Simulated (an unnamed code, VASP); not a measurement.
# Ge2SbO3 in VASP and in the unnamed code

```xyz
6
Lattice="6.4402 0.0000 0.0000 -3.2201 5.5774 0.0000 0.0000 0.0000 3.0372" Properties=species:S:1:pos:R:3 pbc="T T T"
Ge    0.0000    3.7183    1.5186
Ge    3.2201    1.8591    1.5186
Sb    0.0000    0.0000    1.5186
O     3.2201    0.0000    1.5186
O    -1.6101    2.7887    1.5186
O     1.6101    2.7887    1.5186
```

Alike in both runs: functional PBE; k mesh 3 × 3 × 6; occupations gaussian, width 0.1 eV; no spin polarisation.

The unnamed code relaxed the structure, and its values are those at the end. VASP's run is a single point on that final structure, the one shown.

```csv
,VASP,unnamed code
version,VASP 6.6.1,unnamed code
potentials or method,"VASP PAW PBE potentials, release 64 (Ge_d, Sb, O)","scalar-relativistic, plane waves, PAW"
plane-wave cutoff (eV),520,420
valence electrons in the cell,51,61
```

The unnamed code gave:

| Property | Result |
| --- | --- |
| gap on the k mesh at the Fermi level (eV) | none |
| pressure (GPa) | 0.2 |

Problem. Estimate VASP's values.

Solution. gap on the k mesh at the Fermi level (eV): none; pressure (GPa): 0.1.

A gap of «none» marks a metal or a gap that the smearing closes. VASP's potentials hold 51 valence electrons a cell and the unnamed code's 61, so a difference there can come from the potentials and not from the codes.

The k mesh is coarse, so the values compare programs but aren't converged. Spin-orbit coupling is off throughout.

How long it took:

- unnamed code: 13 s of wall time on 1 thread of an Intel Xeon 6975P-C (Granite Rapids), started by `dft run input.yaml --threads 1 --pin off --max-ram 2560MiB --backend cpu --events-out ev --progress --plain --runs-dir out`.

Each run was timed once on a shared host, so it is rough. The unnamed code's time covers its whole relaxation, of 5 steps. The unnamed code was a development build. These times show the scale of the cost.
